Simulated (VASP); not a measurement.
Here is a VASP 6.6.1 calculation.

Contents of INCAR:

```
SYSTEM = SnO
  ALGO = Normal
  EDIFF = 1E-6
  ENCUT = 520
  GGA = PE
  ISIF = 2
  ISMEAR = 0
  LASPH = .True.
  LCHARG = .False.
  LREAL = .False.
  LWAVE = .False.
  NBANDS = 50
  NELM = 60
  PREC = Accurate
  SIGMA = 0.02
```

File KPOINTS:

```
k-points
0
Gamma
  4 4 2
  0 0 0
```

File POSCAR:

```
SnO
1.0
    2.7369120000     -2.7377960000      0.0000000000
    2.7369120000      2.7377960000      0.0000000000
    0.0000000000      0.0000000000     10.2219600000
Sn O
4 4
Direct
    0.7365470000      0.2634530000      0.8638580000
    0.2634530000      0.7365470000      0.1361420000
    0.7634530000      0.2365470000      0.3638580000
    0.2365470000      0.7634530000      0.6361420000
    0.2619440000      0.2380560000      0.2500000000
    0.7380560000      0.7619440000      0.7500000000
    0.2380560000      0.2619440000      0.7500000000
    0.7619440000      0.7380560000      0.2500000000
```

Potentials or basis: VASP PAW PBE potentials, release 64 (Sn_d, O).

The run is started by

```bash
$ cat potpaw_PBE.64/Sn_d/POTCAR potpaw_PBE.64/O/POTCAR > POTCAR
$ mpirun -np 1 vasp_std > vasp.out
```

Task: What does it give for the pressure?

Result: -0.2 GPa.

Task: What does it give for the largest force?

Result: 0.050 eV/Å.

Forces in eV/Å, atoms in the order of the input:
```
Sn   0.000 -0.048 -0.014
Sn   0.000  0.048  0.014
Sn   0.000  0.048 -0.014
Sn   0.000 -0.048  0.014
O    0.000 -0.001  0.000
O    0.000  0.001  0.000
O    0.000  0.001  0.000
O    0.000 -0.001  0.000
```

The PBE single point behind this (8 atoms in its input) needed 2.1 min of wall time on one MPI rank of Intel Xeon Platinum 8488C (Sapphire Rapids). The host was shared with other jobs, which can slow a run.
